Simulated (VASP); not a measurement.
# Mg2ZnO3 (Immm) in VASP: a series of runs

Aim: see how the results for Mg2ZnO3 move with the level of theory and the settings. Levels: PBEsol, r2SCAN+rVV10. Tasks: single point.

Program: VASP 6.6.1. These are calculated values, not measurements. Logs are shortened: lines on timing, memory, paths and dates and some standing lists are left out, and cuts for length are marked.

### Step 1. The cell of the first run

The structure is orthorhombic, space group Immm (No. 71). Conventional cell: a = 2.997 Å, b = 4.229 Å, c = 8.969 Å, α = 90.00°, β = 90.00°, γ = 90.00°. Mg (site symmetry mm2) has 6 O at 2.10 to 2.11 Å within 2.8 Å. Within 2.8 Å of Zn (site symmetry mmm) lie 6 O at 2.11 to 2.14 Å. O (site symmetry mmm) has 4 Mg at 2.11 Å and 2 Zn at 2.11 Å within 2.8 Å. O (site symmetry mm2) has 4 Mg at 2.10 to 2.11 Å and 2 Zn at 2.14 Å within 2.8 Å.

### Step 2. Single point, PBEsol

Input file INCAR:

```
  ALGO = Normal
  EDIFF = 1E-6
  ENCUT = 600
  GGA = PS
  GGA_COMPAT = False
  ISIF = 2
  ISMEAR = -1
  LASPH = True
  LCHARG = False
  LREAL = False
  LWAVE = False
  NBANDS = 26
  NELM = 120
  PREC = Accurate
  SIGMA = 0.03
```

Input file KPOINTS:

```
k-points
0
Gamma
  8 8 8
```

Input file POSCAR:

```
Mg2ZnO3
1.0
   -1.4982920636      2.1142581433      4.4846357822
    1.4982920636     -2.1142581433      4.4846357822
    1.4982920636      2.1142581433     -4.4846357822
Mg Zn O
2 1 3
Direct
    0.6654874660      0.6654874660      0.0000000000
    0.3345125340      0.3345125340      0.0000000000
    0.0000000000      0.0000000000      0.0000000000
    0.5000000000      0.0000000000      0.5000000000
    0.1702787670      0.6702787670      0.5000000000
    0.8297212330      0.3297212330      0.5000000000
```

Potentials or basis: VASP PAW PBE potentials, release 64 (Mg, Zn, O).

The run is started by

```sh
> cat potpaw_PBE.64/Mg/POTCAR potpaw_PBE.64/Zn/POTCAR potpaw_PBE.64/O/POTCAR > POTCAR
> mpirun -np 1 vasp_std > vasp.out
```

OUTCAR:

```text
EDIFF = 1E-6
   ENCUT = 600
   GGA = PS
   ISIF = 2
   ISMEAR = -1
   LASPH = True
   LREAL = False
   NELM = 120
   PREC = Accurate

 ion  position               nearest neighbor table
   1  0.665  0.665  0.000-   6 2.10   6 2.10   4 2.11   4 2.11   5 2.11   5 2.11   2 2.97   3 2.99
                             3 2.99   3 2.99   3 2.99   3 3.00   2 3.00   2 3.00   2 3.00   2 3.00
   2  0.335  0.335  0.000-   5 2.10   5 2.10   4 2.11   4 2.11   6 2.11   6 2.11   1 2.97   3 2.99
                             3 2.99   3 2.99   3 2.99   3 3.00   1 3.00   1 3.00   1 3.00   1 3.00
   3  0.000  0.000  0.000-   4 2.11   4 2.11   6 2.14   5 2.14   6 2.14   5 2.14   1 2.99   1 2.99
                             1 2.99   2 2.99   2 2.99   2 2.99   1 2.99   2 2.99   2 3.00   1 3.00
   4  0.500  0.000  0.500-   1 2.11   2 2.11   1 2.11   2 2.11   3 2.11   3 2.11
   5  0.170  0.670  0.500-   2 2.10   2 2.10   1 2.11   1 2.11   3 2.14   3 2.14
   6  0.830  0.330  0.500-   1 2.10   1 2.10   2 2.11   2 2.11   3 2.14   3 2.14

  LATTYP: Found a body centered orthorhombic cell.
 ALAT       =     2.9965841272
 B/A-ratio  =     1.4111121554
 C/A-ratio  =     2.9931652788

  Lattice vectors:

 A1 = (  -1.4982920636,   2.1142581433,   4.4846357822)
 A2 = (   1.4982920636,  -2.1142581433,   4.4846357822)
 A3 = (   1.4982920636,   2.1142581433,  -4.4846357822)

Analysis of symmetry for initial positions (statically):
=====================================================================
 Subroutine PRICEL returns:
 Original cell was already a primitive cell.

 Routine SETGRP: Setting up the symmetry group for a
 body centered orthorhombic supercell.

 Subroutine GETGRP returns: Found  8 space group operations
 (whereof  8 operations were pure point group operations)
 out of a pool of  8 trial point group operations.

The static configuration has the point symmetry D_2h.

Analysis of symmetry for dynamics (positions and initial velocities):
=====================================================================
 Subroutine PRICEL returns:
 Original cell was already a primitive cell.

 Routine SETGRP: Setting up the symmetry group for a
 body centered orthorhombic supercell.

 Subroutine GETGRP returns: Found  8 space group operations
 (whereof  8 operations were pure point group operations)
 out of a pool of  8 trial point group operations.

The dynamic configuration has the point symmetry D_2h.

 Subroutine INISYM returns: Found  8 space group operations
 (whereof  8 operations are pure point group operations),
 and found     1 'primitive' translations

----------------------------------------------------------------------------------------

                                     Primitive cell

  volume of cell :      56.8253

  direct lattice vectors                    reciprocal lattice vectors
    -1.498292064  2.114258143  4.484635782     0.000000000  0.236489570  0.111491774
     1.498292064 -2.114258143  4.484635782     0.333713307  0.000000000  0.111491774
     1.498292064  2.114258143 -4.484635782     0.333713307  0.236489570  0.000000000

  length of vectors
     5.179471469  5.179471469  5.179471469     0.261453117  0.351845118  0.409013311

  position of ions in fractional coordinates (direct lattice)
     0.665487466  0.665487466  0.000000000
     0.334512534  0.334512534  0.000000000
     0.000000000  0.000000000  0.000000000
     0.500000000  0.000000000  0.500000000
     0.170278767  0.670278767  0.500000000
     0.829721233  0.329721233  0.500000000

  ion indices of the primitive-cell ions
   primitive index   ion index
                 1           1
                 2           2
                 3           3
                 4           4
                 5           5
                 6           6

----------------------------------------------------------------------------------------

 KPOINTS: k-points

Automatic generation of k-mesh.
 Grid dimensions read from file:
 generate k-points for:    8    8    8

 Generating k-lattice:

  Cartesian coordinates                     Fractional coordinates (reciprocal lattice)
     0.000000000  0.029561196  0.013936472     0.125000000 -0.000000000  0.000000000
     0.041714163  0.000000000  0.013936472    -0.000000000  0.125000000  0.000000000
     0.041714163  0.029561196  0.000000000     0.000000000  0.000000000  0.125000000

  Length of vectors
     0.032681640  0.043980640  0.051126664

  Shift w.r.t. Gamma in fractional coordinates (k-lattice)
     0.000000000  0.000000000  0.000000000

 Subroutine IBZKPT returns following result:
 ===========================================

 Found     95 irreducible k-points:

 Following reciprocal coordinates:
            Coordinates               Weight
  0.000000  0.000000  0.000000      1.000000
  0.125000  0.000000 -0.000000      4.000000
  0.250000  0.000000 -0.000000      4.000000
  0.375000  0.000000  0.000000      4.000000
  0.500000  0.000000 -0.000000      2.000000
  0.000000  0.125000  0.000000      4.000000
[... 16 lines left out ...]
  0.125000  0.375000  0.000000      8.000000
  0.250000  0.375000  0.000000      8.000000
 [... further k-points ...]
   k-points           NKPTS =     95   k-points in BZ     NKDIM =     95   number of bands    NBANDS=     26
   number of dos      NEDOS =    301   number of ions     NIONS =      6
   total plane-waves  NPLWV =  74088
   dimension x,y,z NGX =    42 NGY =   42 NGZ =   42
   dimension x,y,z NGXF=    84 NGYF=   84 NGZF=   84
   ions per type =               2   1   3
   NGX,Y,Z   is equivalent  to a cutoff of  13.48, 13.48, 13.48 a.u.
   NGXF,Y,Z  is equivalent  to a cutoff of  26.96, 26.96, 26.96 a.u.
 SYSTEM =  unknown system
   PREC   = accura    normal or accurate (medium, high low for compatibility)
   ISTART =      0    job   : 0-new  1-cont  2-samecut
   ICHARG =      2    charge: 1-file 2-atom 10-const
   ISPIN  =      1    spin polarized calculation?
   LNONCOLLINEAR =      F non collinear calculations
   LSORBIT =      F    spin-orbit coupling
   LASPH  =      T    aspherical Exc in radial PAW
   ENCUT  =  600.0 eV  44.10 Ry    6.64 a.u.  10.34 10.34 10.34*2*pi/ulx,y,z
   NELM   =    120;   NELMIN=  2; NELMDL= -5     # of ELM steps
   EDIFF  = 0.1E-05   stopping-criterion for ELM
   LREAL  =      F    real-space projection
   EDIFFG = 0.1E-04   stopping-criterion for IOM
   NSW    =      0    number of steps for IOM
   IBRION =     -1    ionic relax: 0-MD 1-quasi-New 2-CG
   NFREE  =      0    steps in history (QN), initial steepest desc. (CG)
   ISIF   =      2    stress and relaxation
   ISYM   =      2    0-nonsym 1-usesym 2-fastsym
   POTIM  = 0.5000    time-step for ionic-motion
   TEBEG  =    0.0;   TEEND  =   0.0 temperature during run
   PSTRESS=    0.0 pullay stress
   NELECT =      34.0000    total number of electrons
   NUPDOWN=      -1.0000    fix difference up-down
   EMIN   =  10.00;   EMAX   =-10.00  energy-range for DOS
   EFERMI =   0.00;   METHOD = LEGACY
   ISMEAR =    -1;   SIGMA  =   0.03  broadening in eV -4-tet -1-fermi 0-gaus
   EFERMI_NEDOS =   21; number of points for ismear=-14 and -15
   IALGO  =     38    algorithm
   IMIX   =      4    mixing-type and parameters
     AMIX     =   0.40;   BMIX     =  1.00
     AMIX_MAG =   1.60;   BMIX_MAG =  1.00
  volume/ion in A,a.u.               =       9.47        63.91
  Fermi-wavevector in a.u.,A,eV,Ry     =   1.379496  2.606870 25.892029  1.903010
  Thomas-Fermi vector in A             =   2.504461
   LORBIT       =      0    0 simple, 1 ext, 2 COOP (PROOUT), +10 PAW based schemes
   GGA     = PS    functional components
   LHFCALC =     F    Hartree Fock is set to
   AEXX    =    0.0000 exact exchange contribution
   IVDW    =     0    specifies the selected vdW correction
   LEPSILON=     F    determine dielectric tensor
   LRPA    =     F    only Hartree local field effects (RPA)
 non-spin polarized calculation
  energy-cutoff  :      600.00
  volume of cell :       56.83
 maximum number of plane-waves:      1918
 NGX is ok and might be reduce to    42

 number of electron      33.9999995 magnetization

 Free energy of the ion-electron system (eV)
  ---------------------------------------------------
  ext. energy  EPLUGINS =         0.00000000
  ---------------------------------------------------
  free energy    TOTEN  =       -34.56120141 eV

  energy without entropy =      -34.56120141  energy(sigma->0) =      -34.56120141

 E-fermi :   3.8251     XC(G=0): -11.7421

 val. band max:        3.1979735882   @ k =   0.5000   0.1250   0.0000
 cond. band min:       6.0012587539   @ k =   0.0000   0.0000   0.0000
 fundamental gap:      2.8032851657
 Fermi energy:         3.8251353437

 k-point     1 :       0.0000    0.0000    0.0000
  band No.  band energies     occupation
      1     -14.7613      2.00000
      2     -13.2602      2.00000
      3     -13.1220      2.00000
      4      -2.3558      2.00000
      5      -1.8030      2.00000
      6      -1.6704      2.00000
[... 18 lines left out ...]
     25      18.1701      0.00000
     26      18.9470      0.00000

 k-point     2 :       0.1250    0.0000   -0.0000
  band No.  band energies     occupation
      1     -14.6904      2.00000
      2     -13.2913      2.00000
      3     -13.1527      2.00000
      4      -2.4008      2.00000
      5      -1.9892      2.00000
      6      -1.6640      2.00000
[... 18 lines left out ...]
     25      17.9852      0.00000
     26      18.0037      0.00000

 k-point     3 :       0.2500    0.0000   -0.0000
  band No.  band energies     occupation
      1     -14.4886      2.00000
      2     -13.3656      2.00000
      3     -13.2606      2.00000
      4      -2.6223      2.00000
      5      -2.2002      2.00000
      6      -1.8892      2.00000
[... 572 lines left out ...]
 k-point    23 :       0.1250    0.3750    0.0000
  band No.  band energies     occupation
      1     -13.7648      2.00000
      2     -13.2561      2.00000
      3     -13.1730      2.00000
      4      -2.1801      2.00000
      5      -1.8979      2.00000
      6      -1.8841      2.00000
[... 18 lines left out ...]
     25      15.0305      0.00000
     26      16.4385      0.00000

 k-point    24 :       0.2500    0.3750    0.0000
  band No.  band energies     occupation
      1     -13.6226      2.00000
      2     -13.2846      2.00000
      3     -13.2108      2.00000
      4      -2.3750      2.00000
      5      -2.1318      2.00000
      6      -1.9566      2.00000
[... 18 lines left out ...]
     25      15.4537      0.00000
     26      16.1588      0.00000

 [... further k-points ...]

------------------------ aborting loop because EDIFF is reached ----------------------------------------

  FORCE on cell =-STRESS in cart. coord.  units (eV):
  Direction    XX          YY          ZZ          XY          YZ          ZX
  --------------------------------------------------------------------------------------
  -------------------------------------------------------------------------------------
  Total       -0.0735976     -0.0559327     -0.0822821      0.0000000      0.0000000      0.0000000
  in kB       -2.0750690     -1.5770110     -2.3199281      0.0000000      0.0000000      0.0000000
  external PRESSURE =      -1.9906694 kB  Pullay stress =       0.0000000 kB

 VOLUME and BASIS-vectors are now :
 -----------------------------------------------------------------------------
  energy-cutoff  :      600.00
  volume of cell :       56.83
      direct lattice vectors                 reciprocal lattice vectors
    -1.498292064  2.114258143  4.484635782     0.000000000  0.236489570  0.111491774
     1.498292064 -2.114258143  4.484635782     0.333713307  0.000000000  0.111491774
     1.498292064  2.114258143 -4.484635782     0.333713307  0.236489570  0.000000000

 POSITION                                       TOTAL-FORCE (eV/Angst)
 -----------------------------------------------------------------------------------
      0.00000      0.00000      5.96894         0.000000     -0.000000      0.001076
      0.00000      0.00000      3.00033        -0.000000     -0.000000     -0.001076
      0.00000      0.00000      0.00000         0.000000     -0.000000      0.000000
      0.00000      2.11426      0.00000         0.000000     -0.000000      0.000000
      1.49829      0.00000      1.52728         0.000000      0.000000      0.061441
      0.00000      2.11426      2.95736        -0.000000      0.000000     -0.061441
 -----------------------------------------------------------------------------------
    total drift:                                0.000000      0.000000     -0.000000

  FREE ENERGIE OF THE ION-ELECTRON SYSTEM (eV)
  ---------------------------------------------------
  free  energy   TOTEN  =       -34.5612014118 eV

  energy  without entropy=      -34.5612014117  energy(sigma->0) =      -34.56120141
```

It took 3.8 min on 1 thread of Oxide Virtual Turin-like, shared host; peak memory 0.33 GiB.

Results:

```yaml
Free_energy: -34.5612 eV
Pressure: -0.2 GPa
Largest_force: 0.061 eV/Å
Band_gap_on_the_k_mesh: 2.80 eV (least direct gap 3.53 eV)
```

Forces on the atoms (eV/Å):
```
Mg   0.000  0.000  0.001
Mg   0.000  0.000 -0.001
Zn   0.000  0.000  0.000
O    0.000  0.000  0.000
O    0.000  0.000  0.061
O    0.000  0.000 -0.061
```

Levels at points of the mesh, in eV from the valence-band top:
```csv
k point,band 14,band 15,band 16,band 17,band 18,band 19,band 20,band 21
"(0.00, 0.00, 0.00)",-0.75,-0.74,-0.73,-0.73,2.80,8.83,9.31,9.96
"(0.50, 0.00, 0.00)",-1.46,-1.17,-0.42,-0.01,6.34,6.56,7.08,10.81
"(0.00, 0.50, 0.00)",-2.07,-1.98,-1.75,-0.71,6.04,8.60,9.37,9.41
"(0.50, 0.50, 0.00)",-1.92,-1.70,-0.49,-0.14,6.53,8.37,8.95,10.24
"(0.50, 0.50, 0.50)",-1.90,-1.13,-1.08,-0.06,5.10,6.58,8.29,9.34
```

Caveat: the PAW data sets were made with another functional, which shifts forces and pressure a little. A k mesh can miss the band edges.

### Step 3. Single point, r2SCAN+rVV10

This run uses another cell than the first one, of 9.37 Å³/atom.

Input file POSCAR:

```
Mg2ZnO3
1.0
   -1.4921258327      2.1064683229      4.4701564812
    1.4921258327     -2.1064683229      4.4701564812
    1.4921258327      2.1064683229     -4.4701564812
Mg Zn O
2 1 3
Direct
    0.6657400365      0.6657400365      0.0000000000
    0.3342599635      0.3342599635      0.0000000000
    0.0000000000      0.0000000000      0.0000000000
    0.5000000000      0.0000000000      0.5000000000
    0.1706138193      0.6706138193      0.5000000000
    0.8293861807      0.3293861807      0.5000000000
```

Input file INCAR.step1:

```
SYSTEM = Mg2ZnO3
PREC = Accurate
ENCUT = 660
ISMEAR = -1
SIGMA = 0.03
LREAL = .False.
LASPH = .True.
NELM = 120
NBANDS = 26
GGA = PE
ALGO = Normal
EDIFF = 1E-5
LWAVE = .True.
LCHARG = .False.
GGA_COMPAT = .False.
```

Input file INCAR.step2:

```
SYSTEM = Mg2ZnO3
PREC = Accurate
ENCUT = 660
EDIFF = 1E-6
ISMEAR = -1
SIGMA = 0.03
LREAL = .False.
LASPH = .True.
NELM = 120
ALGO = Normal
ISIF = 2
LWAVE = .False.
LCHARG = .False.
METAGGA = R2SCAN
LMIXTAU = .True.
LUSE_VDW = .True.
IVDW_NL = 2
BPARAM = 11.95
CPARAM = 0.0093
NBANDS = 26
ISTART = 1
GGA_COMPAT = .False.
```

Input file KPOINTS:

```
Automatic mesh
0
Gamma
  10 10 10
  0 0 0
```

Potentials or basis: VASP PAW PBE potentials, release 64 (Mg, Zn, O).

The run is started by

```sh
> cat potpaw_PBE.64/Mg/POTCAR potpaw_PBE.64/Zn/POTCAR potpaw_PBE.64/O/POTCAR > POTCAR
> cp INCAR.step1 INCAR
> mpirun -np 1 vasp_std > vasp.out
> cp INCAR.step2 INCAR
> mpirun -np 1 vasp_std > vasp.out
```

It took 67 min on 1 thread of Oxide Virtual Turin-like, shared host; peak memory 0.95 GiB.

The run converged. Its results:

* Free energy: -49.2876 eV
* Pressure: -0.5 GPa
* Largest force: 0.085 eV/Å
* Band gap on the k mesh: 3.63 eV (least direct gap 4.42 eV)

Forces in eV/Å, atoms in the order of the input:
```
Mg   0.000  0.000  0.006
Mg   0.000  0.000 -0.006
Zn   0.000  0.000  0.000
O    0.000  0.000  0.000
O    0.000  0.000  0.085
O    0.000  0.000 -0.085
```

Levels at points of the mesh, in eV from the valence-band top:
```
           k point  band 15  band 16  band 17  band 18  band 19  band 20
(0.00, 0.00, 0.00)    -0.81    -0.80    -0.78     3.63     9.87    10.42
(0.50, 0.00, 0.00)    -1.26    -0.46    -0.01     7.22     7.52     8.05
(0.00, 0.50, 0.00)    -2.07    -1.85    -0.73     6.97     9.61    10.32
(0.50, 0.50, 0.00)    -1.79    -0.53    -0.14     7.47     9.38     9.96
(0.50, 0.50, 0.50)    -1.20    -1.18    -0.10     5.90     7.57     9.40
```

Caveat: the PAW data sets were made with another functional, which shifts forces and pressure a little. A k mesh can miss the band edges.
